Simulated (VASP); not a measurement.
Set up this calculation in VASP 6.6.1, as the native input.

```
Task                   : single point
Functional             : PBE
Dispersion             : D3(BJ)
Potentials or basis    : VASP PAW PBE potentials, release 64 (Mg, Pb_d, N)
Cutoff                 : 600 eV
k mesh                 : 6 × 6 × 2
Occupations            : gaussian, width 0.01 eV
Spin                   : no spin polarisation
Dipole correction      : no
Further INCAR settings : ALGO = Normal; EDIFF = 1e-06; NBANDS = 28
```

The structure of MgPb2N2 lies in POSCAR:

```
MgPb2N2
1.0
    3.3511809603      0.0000000000      0.0000000000
   -1.6755904802      2.9022083708      0.0000000000
    0.0000000000      0.0000000000      9.1357954169
Mg Pb N
1 2 2
Direct
    0.0000000000      0.0000000000      0.0000000000
    0.6666666667      0.3333333333      0.2875935721
    0.3333333333      0.6666666667      0.7124064279
    0.6666666667      0.3333333333      0.8628279704
    0.3333333333      0.6666666667      0.1371720296
```

The input as run:

INCAR

```
SYSTEM = MgPb2N2
ALGO = Normal
EDIFF = 1E-6
ENCUT = 600
GGA = PE
GGA_COMPAT = .False.
ISIF = 2
ISMEAR = 0
IVDW = 12
LASPH = .True.
LCHARG = .True.
LELF = .True.
LREAL = .False.
LVHAR = .True.
LWAVE = .False.
NBANDS = 28
NELM = 120
PREC = Accurate
SIGMA = 0.01
```

KPOINTS

```
k-points
0
Gamma
  6 6 2
  0 0 0
```

Potentials or basis: VASP PAW PBE potentials, release 64 (Mg, Pb_d, N).

Run with:

```bash
$ cat potpaw_PBE.64/Mg/POTCAR potpaw_PBE.64/Pb_d/POTCAR potpaw_PBE.64/N/POTCAR > POTCAR
$ mpirun -np 1 vasp_std > vasp.out
```

It gave:

```yaml
Pressure: -0.5 GPa
Largest_force: 0.070 eV/Å
Band_gap_on_the_k_mesh: 0.70 eV (least direct gap 0.77 eV)
Dispersion_energy_per_atom: -0.310 eV
```

Caveat: three body term missing; spin-orbit coupling is left out, which moves the levels of the heavy elements.

Wall time 55 s on 1 thread of AMD EPYC (Zen 3), with other jobs on the host, peak memory 0.23 GiB.
